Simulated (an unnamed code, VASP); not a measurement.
## InPd in VASP and in the unnamed code

INCAR

```
PREC = Accurate
ENCUT = 520
EDIFF = 1E-6
ISMEAR = 0
SIGMA = 0.15
LREAL = F
LASPH = T
NELM = 80
ALGO = Fast
ISIF = 2
LWAVE = F
LCHARG = F
GGA = PE
NBANDS = 18
```

The input KPOINTS:

```
Automatic mesh
0
Gamma
  14 14 14
```

File POSCAR:

```
InPd
1.0
    3.1895793701      0.0000000000      0.0000000000
    0.0000000000      3.1895793701      0.0000000000
    0.0000000000      0.0000000000      3.5366320477
In Pd
1 1
Direct
   -0.0107680832      0.0000000000      0.0000000000
    0.5116178329      0.5000000000      0.5000000000
```

Input for the unnamed code:

```yaml
crystal:
  lattice:
    - [3.1895793701, 0.0, 0.0]
    - [0.0, 3.1895793701, 0.0]
    - [0.0, 0.0, 3.5366320477]
  atoms:
    - { symbol: In, position: [-0.0107680832, 0.0, 0.0] }
    - { symbol: Pd, position: [0.5116178329, 0.5, 0.5] }
basis:
  ecutwfc: 420
kpoints:
  mp_grid: { grid: [14, 14, 14] }
hamiltonian:
  xc: pbe
scf:
  occupations: { method: gaussian, width: 0.15 }
output:
  forces: true
  stress: true
  eigenvalues: true
```

Change from the starting cell: mode 4 frozen in at -0.038 Å, strain +e along z and -e/2 along x and y +0.0700.

Alike in both runs: task single point; functional PBE; k mesh 14 × 14 × 14; occupations gaussian, width 0.15 eV; no spin polarisation.

|  | VASP | unnamed code |
| --- | --- | --- |
| version | VASP 6.6.1 | unnamed code |
| potentials or method | VASP PAW PBE potentials, release 64 (In_d, Pd) | scalar-relativistic, plane waves, PAW |
| plane-wave cutoff (eV) | 520 | 420 |
| valence electrons in the cell | 23 | 31 |

VASP gave:

* gap on the k mesh at the Fermi level (eV): none
* pressure (GPa): 0.7
* traceless stress, the component that is largest in VASP (GPa): -1.57
* rms of the force components (eV/Å): 0.133

**Question.** What did the unnamed code give for the same quantities?

**Answer.** gap on the k mesh at the Fermi level (eV): none; pressure (GPa): 0.7; traceless stress, the component that is largest in VASP (GPa): -1.57; rms of the force components (eV/Å): 0.131.

Atom by atom the forces differ by 0.002 eV/Å (rms over components). A gap of «none» marks a metal or a gap that the smearing closes. VASP's potentials hold 23 valence electrons a cell and the unnamed code's 31, so a difference there can come from the potentials and not from the codes.

Run times:

|  | VASP | unnamed code |
| --- | --- | --- |
| wall time | not given | 14 s |
| run on | 1 core | 1 thread |
| processor | Intel Xeon 6975P-C (Granite Rapids) | Intel Xeon 6975P-C (Granite Rapids) |
| launch command | `mpirun -np 1 vasp_std > vasp.out` | `dft run input.yaml --threads 1 --pin off --max-ram 2048MiB --backend cpu --events-out ev --progress --plain --runs-dir out` |

Each time is that of a single run on a host shared with other jobs, which can slow it. A time includes anything else that the run computed. The unnamed code was a development build. These times show the scale of the cost.
